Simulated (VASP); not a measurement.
**FeCo: single point with PBE**

Crystal: FeCo.

```xyz
2
Lattice="2.6624 0.0000 0.0000 0.0000 2.6624 0.0000 0.0000 0.0000 2.6624" Properties=species:S:1:pos:R:3 pbc="T T T"
Fe    1.3312    1.3312    1.3312
Co    0.0000    0.0000    0.0000
```

```json
{
  "Program": "VASP 6.6.1",
  "Task": "single point",
  "Functional": "PBE",
  "Potentials or basis": "VASP PAW PBE potentials, release 64 (Fe, Co)",
  "Cutoff": "600 eV",
  "k mesh": "18 × 18 × 18",
  "Occupations": "gaussian, width 0.15 eV",
  "Spin": "collinear spin, ferromagnetic start",
  "Starting moments": "[0.75, 0.55] μB",
  "Fixed moment": "1.3 μB",
  "Dipole correction": "no",
  "Further INCAR settings": "ALGO = Normal; EDIFF = 1e-06; NBANDS = 20"
}
```

```json
{
 "Pressure": "36.8 GPa",
 "Net moment": "1.30 μB per cell",
 "Site moments": "Fe +0.49; Co +0.80 μB",
 "Valence electrons inside the program's atomic spheres": "Fe 7.66; Co 8.64"
}
```

Run time: 4.4 min on 1 thread of Intel Xeon 8259CL, on a shared host, peak memory 0.28 GiB.

Caveat: the cell stands under pressure; the total moment is fixed, so each spin has its own Fermi level and the state may be an excited one.
